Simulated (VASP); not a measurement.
# GaH3O3 (R-3) in VASP: electric field gradients with r2SCAN

Aim: the electric field gradients of GaH3O3 with r2SCAN.

Program: VASP 6.6.1. These are calculated values, not measurements. Logs are shortened: lines on timing, memory, paths and dates and some standing lists are left out, and cuts for length are marked.

## (1) The cell of the first run

It takes space group R-3 (No. 148, trigonal). Conventional cell: a = 10.563 Å, b = 10.563 Å, c = 6.386 Å, α = 90.00°, β = 90.00°, γ = 120.00°. Ga (site symmetry -1) has 6 O at 1.97 to 2.03 Å and 6 H at 2.42 to 2.45 Å within 2.6 Å. Ga (site symmetry -3) has 6 O at 1.99 Å and 6 H at 2.44 Å within 2.6 Å. Within 1.3 Å of H (site symmetry 1) lie 1 O at 0.99 Å. H (site symmetry 1) has 1 O at 0.99 Å within 1.3 Å. Within 1.3 Å of O (site symmetry 1) lie 1 H at 0.99 Å. O (site symmetry 1) has 1 H at 0.99 Å within 1.3 Å.

## (2) Electric field gradients, r2SCAN

POSCAR

```
GaH3O3
1.0
    5.2816123101      3.0493402890      2.1286056480
   -5.2816123101      3.0493402890      2.1286056480
    0.0000000000     -6.0986805780      2.1286056480
Ga H O
4 12 12
Direct
    0.5000000000      0.0000000000      0.0000000000
    0.5000000000      0.5000000000      0.5000000000
    0.0000000000      0.5000000000      0.0000000000
    0.0000000000      0.0000000000      0.5000000000
    0.1838813400      0.7319073800      0.5494707400
    0.9572760900      0.6560485200      0.6994291400
    0.0427239100      0.3439514800      0.3005708600
    0.8161186600      0.2680926200      0.4505292600
    0.2680926200      0.4505292600      0.8161186600
    0.3439514800      0.3005708600      0.0427239100
    0.6560485200      0.6994291400      0.9572760900
    0.7319073800      0.5494707400      0.1838813400
    0.6994291400      0.9572760900      0.6560485200
    0.5494707400      0.1838813400      0.7319073800
    0.4505292600      0.8161186600      0.2680926200
    0.3005708600      0.0427239100      0.3439514800
    0.1808370300      0.8598668700      0.6844843600
    0.8242715600      0.5148875800      0.6924183800
    0.1757284400      0.4851124200      0.3075816200
    0.8191629700      0.1401331300      0.3155156400
    0.1401331300      0.3155156400      0.8191629700
    0.4851124200      0.3075816200      0.1757284400
    0.5148875800      0.6924183800      0.8242715600
    0.8598668700      0.6844843600      0.1808370300
    0.6924183800      0.8242715600      0.5148875800
    0.6844843600      0.1808370300      0.8598668700
    0.3155156400      0.8191629700      0.1401331300
    0.3075816200      0.1757284400      0.4851124200
```

INCAR.step1

```
PREC = Accurate
ENCUT = 520
ISMEAR = -1
SIGMA = 0.02
LREAL = Auto
LASPH = T
NELM = 100
NBANDS = 88
GGA = PE
ALGO = Normal
EDIFF = 1E-4
LWAVE = T
LCHARG = F
```

INCAR.step2

```
PREC = Accurate
ENCUT = 520
EDIFF = 1E-8
ISMEAR = -1
SIGMA = 0.02
LREAL = Auto
LASPH = T
NELM = 100
ALGO = Normal
ISIF = 2
LWAVE = F
LCHARG = F
METAGGA = R2SCAN
LMIXTAU = T
LEFG = T
NBANDS = 88
ISTART = 1
```

KPOINTS

```
regular mesh
0
Gamma
  4 4 4
```

Potentials or basis: VASP PAW PBE potentials, release 64 (Ga_d, H, O).

The run is started by

```sh
$ cat potpaw_PBE.64/Ga_d/POTCAR potpaw_PBE.64/H/POTCAR potpaw_PBE.64/O/POTCAR > POTCAR
$ cp INCAR.step1 INCAR
$ mpirun -np 1 vasp_std > vasp.out
$ cp INCAR.step2 INCAR
$ mpirun -np 1 vasp_std > vasp.out
```

OUTCAR:

```text
PREC = Accurate
   ENCUT = 520
   EDIFF = 1E-8
   ISMEAR = -1
   LREAL = Auto
   LASPH = T
   NELM = 100
   ISIF = 2
   METAGGA = R2SCAN
   ISTART = 1

 ion  position               nearest neighbor table
   1  0.500  0.000  0.000-  17 1.97  20 1.97  22 1.98  23 1.98  26 2.03  27 2.03
   2  0.500  0.500  0.500-  18 1.99  19 1.99  22 1.99  23 1.99  25 1.99  28 1.99
   3  0.000  0.500  0.000-  26 1.97  27 1.97  18 1.98  19 1.98  21 2.03  24 2.03
   4  0.000  0.000  0.500-  21 1.97  24 1.97  25 1.98  28 1.98  17 2.03  20 2.03
   5  0.184  0.732  0.549-  17 0.99
   6  0.957  0.656  0.699-  18 0.99
   7  0.043  0.344  0.301-  19 0.99
   8  0.816  0.268  0.451-  20 0.99
   9  0.268  0.451  0.816-  21 0.99
  10  0.344  0.301  0.043-  22 0.99
  11  0.656  0.699  0.957-  23 0.99
  12  0.732  0.549  0.184-  24 0.99
  13  0.699  0.957  0.656-  25 0.99
  14  0.549  0.184  0.732-  26 0.99
  15  0.451  0.816  0.268-  27 0.99
  16  0.301  0.043  0.344-  28 0.99
  17  0.181  0.860  0.684-   5 0.99   1 1.97   4 2.03
  18  0.824  0.515  0.692-   6 0.99   3 1.98   2 1.99
  19  0.176  0.485  0.308-   7 0.99   3 1.98   2 1.99
  20  0.819  0.140  0.316-   8 0.99   1 1.97   4 2.03
  21  0.140  0.316  0.819-   9 0.99   4 1.97   3 2.03
  22  0.485  0.308  0.176-  10 0.99   1 1.98   2 1.99
  23  0.515  0.692  0.824-  11 0.99   1 1.98   2 1.99
  24  0.860  0.684  0.181-  12 0.99   4 1.97   3 2.03
  25  0.692  0.824  0.515-  13 0.99   4 1.98   2 1.99
  26  0.684  0.181  0.860-  14 0.99   3 1.97   1 2.03
  27  0.316  0.819  0.140-  15 0.99   3 1.97   1 2.03
  28  0.308  0.176  0.485-  16 0.99   4 1.98   2 1.99

  LATTYP: Found a trigonal (rhomboedric) cell.
 ALAT       =     6.4594788332
 COS(alpha) =    -0.3371128891

  Lattice vectors:

 A1 = (   5.2816123101,   3.0493402890,   2.1286056480)
 A2 = (  -5.2816123101,   3.0493402890,   2.1286056480)
 A3 = (   0.0000000000,  -6.0986805780,   2.1286056480)

Analysis of symmetry for initial positions (statically):
=====================================================================
 Subroutine PRICEL returns:
 Original cell was already a primitive cell.

 Routine SETGRP: Setting up the symmetry group for a
 trigonal (rhombohedral) supercell.

 Subroutine GETGRP returns: Found  6 space group operations
 (whereof  6 operations were pure point group operations)
 out of a pool of 12 trial point group operations.

The static configuration has the point symmetry S_6 .

Analysis of symmetry for dynamics (positions and initial velocities):
=====================================================================
 Subroutine PRICEL returns:
 Original cell was already a primitive cell.

 Routine SETGRP: Setting up the symmetry group for a
 trigonal (rhombohedral) supercell.

 Subroutine GETGRP returns: Found  6 space group operations
 (whereof  6 operations were pure point group operations)
 out of a pool of 12 trial point group operations.

The dynamic configuration has the point symmetry S_6 .

 Subroutine INISYM returns: Found  6 space group operations
 (whereof  6 operations are pure point group operations),
 and found     1 'primitive' translations

----------------------------------------------------------------------------------------

                                     Primitive cell

  volume of cell :     205.6927

  direct lattice vectors                    reciprocal lattice vectors
     5.281612310  3.049340289  2.128605648     0.094668062  0.054656631  0.156597035
    -5.281612310  3.049340289  2.128605648    -0.094668062  0.054656631  0.156597035
     0.000000000 -6.098680578  2.128605648     0.000000000 -0.109313262  0.156597035
[... 124 lines left out ...]
   NELM   =    100;   NELMIN=  2; NELMDL=  0     # of ELM steps
   EDIFF  = 0.1E-07   stopping-criterion for ELM
   LREAL  =      T    real-space projection
   EDIFFG = 0.1E-06   stopping-criterion for IOM
   NSW    =      0    number of steps for IOM
   IBRION =     -1    ionic relax: 0-MD 1-quasi-New 2-CG
   NFREE  =      0    steps in history (QN), initial steepest desc. (CG)
   ISIF   =      2    stress and relaxation
   ISYM   =      2    0-nonsym 1-usesym 2-fastsym
   POTIM  = 0.5000    time-step for ionic-motion
   TEBEG  =    0.0;   TEEND  =   0.0 temperature during run
   PSTRESS=    0.0 pullay stress
   NELECT =     136.0000    total number of electrons
   NUPDOWN=      -1.0000    fix difference up-down
   EMIN   =  10.00;   EMAX   =-10.00  energy-range for DOS
   EFERMI =   0.00;   METHOD = LEGACY
   ISMEAR =    -1;   SIGMA  =   0.02  broadening in eV -4-tet -1-fermi 0-gaus
   EFERMI_NEDOS =   21; number of points for ismear=-14 and -15
   IALGO  =     38    algorithm
   IMIX   =      4    mixing-type and parameters
     AMIX     =   0.40;   BMIX     =  1.00
     AMIX_MAG =   1.60;   BMIX_MAG =  1.00
  volume/ion in A,a.u.               =       7.35        49.57
  Fermi-wavevector in a.u.,A,eV,Ry     =   1.426204  2.695134 27.675019  2.034057
  Thomas-Fermi vector in A             =   2.546506
   LORBIT       =      0    0 simple, 1 ext, 2 COOP (PROOUT), +10 PAW based schemes
   METAGGA = R2SCAN    functional components
   LHFCALC =     F    Hartree Fock is set to
   AEXX    =    0.0000 exact exchange contribution
   IVDW    =     0    specifies the selected vdW correction
   LEPSILON=     F    determine dielectric tensor
   LRPA    =     F    only Hartree local field effects (RPA)
 non-spin polarized calculation
  energy-cutoff  :      520.00
  volume of cell :      205.69
 maximum number of plane-waves:      5582
   NGX = 25   NGY = 25   NGZ = 25

 number of electron     135.9999916 magnetization

 Free energy of the ion-electron system (eV)
  ---------------------------------------------------
  ext. energy  EPLUGINS =         0.00000000
  ---------------------------------------------------
  free energy    TOTEN  =      -199.28561819 eV

  energy without entropy =     -199.28561819  energy(sigma->0) =     -199.28561819

 E-fermi :   1.2768     XC(G=0): -11.3357

 val. band max:        0.8168025130   @ k =   0.5000   0.0000   0.0000
 cond. band min:       5.7323203490   @ k =   0.0000   0.0000   0.0000
 fundamental gap:      4.9155178360
 Fermi energy:         1.2768473212

 k-point     1 :       0.0000    0.0000    0.0000
  band No.  band energies     occupation
      1     -19.3436      2.00000
      2     -18.1241      2.00000
      3     -18.1241      2.00000
      4     -18.0899      2.00000
      5     -17.8760      2.00000
      6     -17.8760      2.00000
[... 1151 lines left out ...]
     79      12.2241      0.00000
     80      12.3918      0.00000
 [bands above 80 left out]

------------------------ aborting loop because EDIFF is reached ----------------------------------------

  FORCE on cell =-STRESS in cart. coord.  units (eV):
  Direction    XX          YY          ZZ          XY          YZ          ZX
  --------------------------------------------------------------------------------------
  -------------------------------------------------------------------------------------
  Total        0.0613731      0.0613731      0.1023516      0.0000082      0.0000000     -0.0000000
  in kB        0.4780464      0.4780464      0.7972351      0.0000639      0.0000000     -0.0000000
  external PRESSURE =       0.5844426 kB  Pullay stress =       0.0000000 kB

 VOLUME and BASIS-vectors are now :
 -----------------------------------------------------------------------------
  energy-cutoff  :      520.00
  volume of cell :      205.69
      direct lattice vectors                 reciprocal lattice vectors
     5.281612310  3.049340289  2.128605648     0.094668062  0.054656631  0.156597035
    -5.281612310  3.049340289  2.128605648    -0.094668062  0.054656631  0.156597035
     0.000000000 -6.098680578  2.128605648     0.000000000 -0.109313262  0.156597035

 POSITION                                       TOTAL-FORCE (eV/Angst)
 -----------------------------------------------------------------------------------
      2.64081      1.52467      1.06430         0.000000      0.000000     -0.000000
      0.00000      0.00000      3.19291         0.000000      0.000000     -0.000000
     -2.64081      1.52467      1.06430         0.000000      0.000000     -0.000000
      0.00000     -3.04934      1.06430         0.000000      0.000000     -0.000000
     -2.89446     -0.55850      3.11896        -0.000852     -0.005018     -0.012872
      1.59097      0.65398      4.92294        -0.003283     -0.000716      0.003071
[... 20 lines left out ...]
     -2.66007      2.60539      2.71357        -0.009786     -0.001888     -0.017260
      0.69640     -1.48477      2.06139         0.000656      0.004260      0.000811
 -----------------------------------------------------------------------------------
    total drift:                                0.000000     -0.000000      0.000000

  FREE ENERGIE OF THE ION-ELECTRON SYSTEM (eV)
  ---------------------------------------------------
  free  energy   TOTEN  =      -199.2856181888 eV

  energy  without entropy=     -199.2856181888  energy(sigma->0) =     -199.28561819

 Electric field gradients (V/A^2)
---------------------------------------------------------------------
 ion       V_xx      V_yy      V_zz      V_xy      V_xz      V_yz
---------------------------------------------------------------------
   1      -5.640    15.574    -9.934     9.094     3.903    14.526
   2       2.736     2.736    -5.472    -0.000     0.000    -0.000
   3      18.146    -8.212    -9.934     4.639   -14.532    -3.883
   4       2.395     7.539    -9.934   -13.733    10.628   -10.644
   5       7.715    -6.763    -0.952    14.298   -17.703   -12.383
   6     -14.467    12.926     1.542    -2.418    -0.137    20.801
[... 20 lines left out ...]
  27      -4.325     0.526     3.799   -48.027    70.966     5.048
  28      -8.278     7.406     0.872    47.593   -62.767    12.734
---------------------------------------------------------------------

 Electric field gradients after diagonalization (V/A^2)
 (convention: |V_zz| > |V_xx| > |V_yy|)
----------------------------------------------------------------------
 ion       V_xx      V_yy      V_zz     asymmetry (V_yy - V_xx)/ V_zz
----------------------------------------------------------------------
   1     -16.515    -8.798    25.313       0.305
   2       2.736     2.736    -5.472       0.000
   3     -16.515    -8.798    25.313       0.305
   4     -16.515    -8.798    25.313       0.305
   5     -16.588   -14.463    31.051       0.068
   6     -15.808   -13.085    28.893       0.094
[... 20 lines left out ...]
  27      82.654     6.223   -88.878       0.860
  28      70.131    17.282   -87.414       0.605
----------------------------------------------------------------------

           NMR quadrupolar parameters

 Cq : quadrupolar parameter    Cq=e*Q*V_zz/h
 eta: asymmetry parameters     (V_yy - V_xx)/ V_zz
 Q  : nuclear electric quadrupole moment in mb (millibarn)
----------------------------------------------------------------------
 ion       Cq(MHz)       eta       Q (mb)
----------------------------------------------------------------------
   1       0.061       0.305       1.000
   2      -0.013       0.000       1.000
   3       0.061       0.305       1.000
   4       0.061       0.305       1.000
   5       0.075       0.068       1.000
   6       0.070       0.094       1.000
[... 20 lines left out ...]
  27      -0.215       0.860       1.000
  28      -0.211       0.605       1.000
----------------------------------------------------------------------
```

Run time: 16 min. Hardware: 1 thread of AMD EPYC 9R45 (Zen 5), shared host; peak memory 0.41 GiB.

What came out:

| Item | Value |
| --- | --- |
| Free energy | -199.2856 eV |
| Pressure | 0.1 GPa |
| Largest force | 0.020 eV/Å |
| Band gap on the k mesh | 4.92 eV (least direct gap 4.99 eV) |
| Largest electric field gradient by atom | Ga +25.3, -5.5 (each value once); H +31.1, +28.9 (each value once); O -88.9, -87.4 (each value once) V/Å² |

Forces on the atoms (eV/Å):
```
Ga   0.000  0.000  0.000
Ga   0.000  0.000  0.000
Ga   0.000  0.000  0.000
Ga   0.000  0.000  0.000
H   -0.001 -0.005 -0.013
H   -0.003 -0.001  0.003
H    0.003  0.001 -0.003
H    0.001  0.005  0.013
H    0.004 -0.003  0.013
H   -0.001 -0.003 -0.003
H    0.001  0.003  0.003
H   -0.004  0.003 -0.013
H    0.002 -0.002  0.003
H    0.005  0.002 -0.013
H   -0.005 -0.002  0.013
H   -0.002  0.002 -0.003
O   -0.003 -0.009  0.017
O   -0.003  0.003 -0.001
O    0.003 -0.003  0.001
O    0.003  0.009 -0.017
O    0.007 -0.008 -0.017
O   -0.004 -0.002  0.001
O    0.004  0.002 -0.001
O   -0.007  0.008  0.017
O   -0.001 -0.004 -0.001
O    0.010  0.002  0.017
O   -0.010 -0.002 -0.017
O    0.001  0.004  0.001
```

Electric field gradients, principal values (V/Å²):
```tsv
atom	least	middle	greatest (by size)
1 Ga	-8.798	-16.515	25.313
2 Ga	2.736	2.736	-5.472
3 Ga	-8.798	-16.515	25.313
4 Ga	-8.798	-16.515	25.313
5 H	-14.463	-16.588	31.051
6 H	-13.085	-15.808	28.893
7 H	-13.085	-15.808	28.893
8 H	-14.463	-16.588	31.051
9 H	-14.463	-16.588	31.051
10 H	-13.085	-15.808	28.893
11 H	-13.085	-15.808	28.893
12 H	-14.463	-16.588	31.051
13 H	-13.085	-15.808	28.893
14 H	-14.463	-16.588	31.051
15 H	-14.463	-16.588	31.051
16 H	-13.085	-15.808	28.893
17 O	6.223	82.654	-88.878
18 O	17.282	70.131	-87.414
19 O	17.282	70.131	-87.414
20 O	6.223	82.654	-88.878
21 O	6.223	82.654	-88.878
22 O	17.282	70.131	-87.414
23 O	17.282	70.131	-87.414
24 O	6.223	82.654	-88.878
25 O	17.282	70.131	-87.414
26 O	6.223	82.654	-88.878
27 O	6.223	82.654	-88.878
28 O	17.282	70.131	-87.414
```

Caveat: without QUAD_EFG the Cq values of the log hold for a quadrupole moment of 1 mb, not for the nuclei; the PAW data sets were made with another functional, which shifts forces and pressure a little. A k mesh can miss the band edges.
